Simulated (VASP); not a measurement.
# Bi: electric field gradients with PBE

Crystal: Bi.

```
Bi
1.0
    -1.97958    1.97958    1.97958
     1.97958   -1.97958    1.97958
     1.97958    1.97958   -1.97958
Bi
1
Direct
  0.00000 0.00000 0.00000
```

This isn't the form of Bi at room conditions, which is rhombohedral.

| Property | Result |
| --- | --- |
| Program | VASP 6.6.1 |
| Task | electric field gradients |
| Functional | PBE |
| Potentials or basis | VASP PAW PBE potentials, release 64 (Bi_d) |
| Cutoff | 520 eV |
| k mesh | 13 × 13 × 13 |
| Occupations | fermi-dirac, width 0.08 eV |
| Spin | no spin polarisation |
| Dipole correction | no |
| Further INCAR settings | ALGO = Normal; EDIFF = 1e-08; NBANDS = 14 |

```
Pressure                                : 1.1 GPa
Band gap on the k mesh                  : zero (an odd number of electrons rules out a gap without spin polarisation)
Largest electric field gradient by atom : zero within the noise of the run
```

Levels at points of the mesh, in eV from the Fermi level:
| k point | band 4 | band 5 | band 6 | band 7 | band 8 | band 9 | band 10 | band 11 |
| --- | --- | --- | --- | --- | --- | --- | --- | --- |
| (0.00, 0.00, 0.00) | -22.87 | -22.87 | -13.50 | 5.18 | 5.18 | 5.18 | 9.20 | 10.51 |

Run time: 15 s on 1 thread of Intel(R) Xeon(R) 6975P-C (Granite Rapids), with other jobs on the host, peak memory 0.17 GiB.

Caveat: spin-orbit coupling is left out, which moves the levels of the heavy elements.
